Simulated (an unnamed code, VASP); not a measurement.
Br: VASP beside the unnamed code

```
Br
1.0
     2.61717    0.00000    0.00000
     0.00000    3.40224    0.00000
    -0.17753    0.00000    8.87666
Br
2
Direct
  0.00000 0.00000 0.00000
  0.50000 0.50000 0.50000
```

Change from the starting cell: shear of c along a, cell held, atoms relaxed: -2.0 %.

Alike in both runs: task single point; functional PBE; k mesh 16 × 12 × 6; occupations gaussian, width 0.1 eV; no spin polarisation.

```csv
,VASP,unnamed code
version,VASP 6.6.1,unnamed code
potentials or method,"VASP PAW PBE potentials, release 64 (Br)","scalar-relativistic, plane waves, PAW"
plane-wave cutoff (eV),520,420
valence electrons in the cell,14,14
```

```tsv
	VASP	unnamed code	unnamed code less VASP
gap on the k mesh at the Fermi level (eV)	none	none	-
pressure (GPa)	-0.1	-0.1	0.00
traceless stress, the component that is largest in VASP (GPa)	-0.69	-0.70	-0.003
```

A gap of «none» marks a metal or a gap that the smearing closes.

Cost of the runs:

|  | VASP | unnamed code |
| --- | --- | --- |
| wall time | not given | 7.5 s |
| run on | 1 core | 1 thread |
| processor | Intel Xeon Platinum 8559C (Emerald Rapids) | not recorded |
| launch command | `mpirun -np 1 vasp_std > vasp.out` | `dft run input.yaml --threads 1 --pin off --max-ram 1331MiB --backend cpu --events-out ev --progress --plain --runs-dir out` |

Each time is that of a single run on a host shared with other jobs, which can slow it. A time includes anything else that the run computed. The unnamed code was a development build.
